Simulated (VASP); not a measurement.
Au, 1 atom in the cell. It takes space group Pm-3m (No. 221, cubic). Conventional cell: a = 2.667 Å, b = 2.667 Å, c = 2.667 Å, α = 90.00°, β = 90.00°, γ = 90.00°. Au (site symmetry m-3m) has 6 Au at 2.67 Å within 3.5 Å. This isn't the form of Au at room conditions, which is fcc.

```yaml
Program: VASP 6.6.1
Task: single point
Functional: LDA
Potentials_or_basis: VASP PAW LDA potentials, release 64 (Au)
Cutoff: 500 eV
k_mesh: 14 × 14 × 14
Occupations: fermi-dirac, width 0.05 eV
Spin: no spin polarisation
Dipole_correction: no
Further_INCAR_settings: ALGO = Normal; EDIFF = 1e-06; NBANDS = 12
```

Potentials or basis: VASP PAW LDA potentials, release 64 (Au).

The run is started by

```console
$ cat potpaw_LDA.64/Au/POTCAR > POTCAR
$ mpirun -np 1 vasp_std > vasp.out
```

Hardware: 1 thread of Intel(R) Xeon(R) Platinum 8259CL CPU @ 2.50GHz (Skylake/Cascade Lake), on a shared host.

How long does it take, and how much memory?

Run time: 12 s on 1 thread of Intel(R) Xeon(R) Platinum 8259CL CPU @ 2.50GHz (Skylake/Cascade Lake) (shared host), peak memory 0.13 GiB. Counts: scf iterations 11, k points 120.
